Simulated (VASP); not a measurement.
Runs of VASP 6.6.1 on Au. The structure is that of space group Fm-3m (No. 225), or close to it. The cells are those of the table. 

```tsv
task	spin	cell	k mesh	cutoff (eV)	gap on the mesh (eV)	pressure (GPa)	moment (μB)
single point	off	a = 2.910, b = 2.910, c = 2.880 Å, angles 60.3, 60.3, 59.3°, 1 atom	14 × 14 × 14	520	none	6.2	-
electric field gradients	off	a = 2.939 Å, angles 60.0°, 1 atom	14 × 14 × 14	520	none	-0.2	-
single point	off	a = 2.910, b = 2.910, c = 2.880 Å, angles 60.3, 60.3, 59.3°, 1 atom	18 × 18 × 18	520	none	6.3	-
electric field gradients	off	a = 2.880 Å, angles 60.0°, 1 atom	14 × 14 × 14	400	none	(a)	-
single point	non-collinear, zero start, SOC	a = 2.930 Å, angles 60.0°, 1 atom	14 × 14 × 14	520	-	0.0	0.00
relaxation of cell and atoms	non-collinear, zero start, SOC	relaxed from a = 2.783 Å, angles 60.0°, 1 atom	14 × 14 × 14	600	-	0.0	0.00
```

Alike in all rows: level PBE; potentials or basis VASP PAW PBE potentials, release 64 (Au); smearing fermi-dirac 0.03 eV.

Q: Estimate the missing entries.

A: (a) 10.2.

Caveats: spin-orbit coupling is left out, which moves the levels of the heavy elements (at least some runs); the cell stands under pressure (at least some runs).

A k mesh can miss the band edges, and rows without SOC leave out spin-orbit coupling on Au.

A gap of «none» marks levels without a gap at the run's occupations.

Run times: 6 timed runs behind this took 9.1 s to 6.4 min of wall time each (median 80 s), on one MPI rank of Intel Xeon 8259CL or Intel Xeon Platinum 8375C (Ice Lake). For example: PBE single point (2 runs), 59 s to 1.7 min each; PBE single point with spin-orbit coupling, 2 min; PBE cell relaxation with spin-orbit coupling, 6.4 min. Each time covers all that its run computed. The hosts were shared, so the times are rough.
